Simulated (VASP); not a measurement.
Set up this calculation in VASP 6.6.1, as the native input.

```
Task                   : single point
Functional             : PBEsol
Potentials or basis    : VASP PAW PBE potentials, release 64 (Mg, S)
Cutoff                 : 600 eV
k mesh                 : 6 × 6 × 6
Occupations            : gaussian, width 0.01 eV
Spin                   : non-collinear spin, zero start, spin-orbit coupling
Starting moments       : [[0.0, 0.0, 0.0], [0.0, 0.0, 0.0]] μB
Dipole correction      : no
Further INCAR settings : ALGO = Normal; EDIFF = 1e-06; NBANDS = 20
```

The structure of MgS lies in POSCAR:

```
MgS
1.0
    0.0000000000      2.5653969554      2.6055868839
    2.5653969554      0.0000000000      2.6055868839
    2.5653969554      2.5653969554      0.0000000000
Mg S
1 1
Direct
    0.0000000000      0.0000000000      0.0000000000
    0.5000000000      0.5000000000      0.5000000000
```

These files were run (other wordings do the same):

INCAR

```
SYSTEM = MgS
PREC     = Accurate       ! precision mode
ENCUT    = 600            ! plane-wave cutoff, eV
EDIFF    = 1E-6           ! SCF threshold, eV
ISMEAR   = 0              ! smearing method
SIGMA    = 0.01           ! smearing width, eV
LREAL    = .False.        ! projectors in reciprocal space
LASPH    = .True.         ! aspherical terms in the spheres
NELM     = 200            ! most SCF steps
ALGO     = Normal         ! electronic algorithm
ISIF     = 2              ! what is computed and relaxed
LWAVE    = .False.        ! write WAVECAR
LCHARG   = .False.        ! write CHGCAR
MAGMOM   = 0 0 0 0 0 0    ! initial moments
LORBIT   = 11             ! projections on sites
LSORBIT  = .True.         ! spin-orbit coupling
GGA_COMPAT= .False.      
LORBMOM  = .True.       
GGA      = PS             ! functional
NBANDS   = 20             ! bands
```

KPOINTS

```
regular mesh
0
Gamma
  6 6 6
  0 0 0
```

Potentials or basis: VASP PAW PBE potentials, release 64 (Mg, S).

Command:

```sh
$ cat potpaw_PBE.64/Mg/POTCAR potpaw_PBE.64/S/POTCAR > POTCAR
$ mpirun -np 1 vasp_ncl > vasp.out
```

It gave:

```json
{
  "Pressure": "1.1 GPa",
  "Net moment": "0.00 μB per cell",
  "Valence electrons inside the program's atomic spheres": "Mg 0.32; S 3.80"
}
```

Caveat: the PAW data sets were made with another functional, which shifts forces and pressure a little.

It took 66 s on 1 thread of Intel Xeon 8481C (shared host), peak memory 0.29 GiB.
